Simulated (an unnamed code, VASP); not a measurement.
## Zr5N2 in VASP and in the unnamed code

```
Zr N
1.0
     3.22851    0.00000    0.00000
    -1.61426    2.79597    0.00000
     0.00000    0.00000   13.25388
Zr N
5 2
Direct
  0.00000 0.00000 0.00000
  0.66667 0.33333 0.79977
  0.33333 0.66667 0.20023
  0.33333 0.66667 0.59743
  0.66667 0.33333 0.40257
  0.33333 0.66667 0.90113
  0.66667 0.33333 0.09887
```

Alike in both runs: functional PBE; k mesh 6 × 6 × 2; occupations gaussian, width 0.2 eV; no spin polarisation.

The unnamed code relaxed the structure, and its values are those at the end. VASP's run is a single point on that final structure, the one shown.

|  | VASP | unnamed code |
| --- | --- | --- |
| version | VASP 6.6.1 | unnamed code |
| potentials or method | VASP PAW PBE potentials, release 64 (Zr_sv, N) | scalar-relativistic, plane waves, PAW |
| plane-wave cutoff (eV) | 520 | 420 |
| valence electrons in the cell | 70 | 70 |

The unnamed code gave:

```
gap on the k mesh at the Fermi level (eV) : none
pressure (GPa)                            : 0.2
rms of the force components (eV/Å)        : 0.003
```

**Question.** Estimate VASP's values.

**Answer.** gap on the k mesh at the Fermi level (eV): none; pressure (GPa): 0.3; rms of the force components (eV/Å): 0.003.

A gap of «none» marks a metal or a gap that the smearing closes. The functional is the same, so the differences come from potentials, cutoffs and numerics.

The k mesh is coarse, so the values compare programs but aren't converged.

Time and hardware:

- unnamed code: 15 s of wall time on 1 thread of an Intel Xeon 6975P-C (Granite Rapids), started by `dft run input.yaml --threads 1 --pin off --max-ram 2560MiB --backend cpu --events-out ev --progress --plain --runs-dir out`.

Each time is that of a single run on a shared host, so it is rough. The unnamed code's time covers its whole relaxation, of 6 steps. The unnamed code was a development build. These times show the scale of the cost.
